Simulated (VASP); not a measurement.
Here is a VASP 6.6.1 calculation.

File INCAR:

```
SYSTEM = CO2
PREC = Accurate ; ENCUT = 600
EDIFF = 1E-6 ; ISMEAR = 0
SIGMA = 0.02 ; LREAL = .FALSE.
LASPH = .TRUE. ; NELM = 120
ALGO = Normal ; ISIF = 2
LWAVE = .FALSE. ; LCHARG = .FALSE.
GGA = PS ; NBANDS = 25
GGA_COMPAT = .FALSE.
```

File KPOINTS:

```
Automatic mesh
0
G
  5 5 10
  0 0 0
```

The input POSCAR:

```
CO2
1.0
    5.0877305430      0.0000000000      0.0000000000
    0.0000000000      5.0877305430      0.0000000000
    0.0000000000      0.0000000000      2.1469408534
C O
2 4
Direct
    0.0000000000      0.0000000000      0.0000000000
    0.5000000000      0.5000000000      0.5000000000
    0.3611426083      0.3611426083      0.0000000000
    0.1388573917      0.8611426083      0.5000000000
    0.6388573917      0.6388573917      0.0000000000
    0.8611426083      0.1388573917      0.5000000000
```

Potentials or basis: VASP PAW PBE potentials, release 64 (C, O).

Command:

```console
$ cat potpaw_PBE.64/C/POTCAR potpaw_PBE.64/O/POTCAR > POTCAR
$ mpirun -np 1 vasp_std > vasp.out
```

(1) Estimate the band gap on the k mesh.

(2) Predict the largest force.

(3) Predict the pressure.

Answers

(1) 0.70 eV (least direct gap 1.14 eV).

(2) 0.109 eV/Å.

(3) -2.1 GPa.

Caveat: semilocal functionals underestimate gaps, and a narrow one can read as zero; the PAW data sets were made with another functional, which shifts forces and pressure a little.

Cost: the PBEsol single point behind this (6 atoms in its input) took 46 s (wall time) on one MPI rank of Intel Xeon (Emerald Rapids). The host was shared with other jobs.
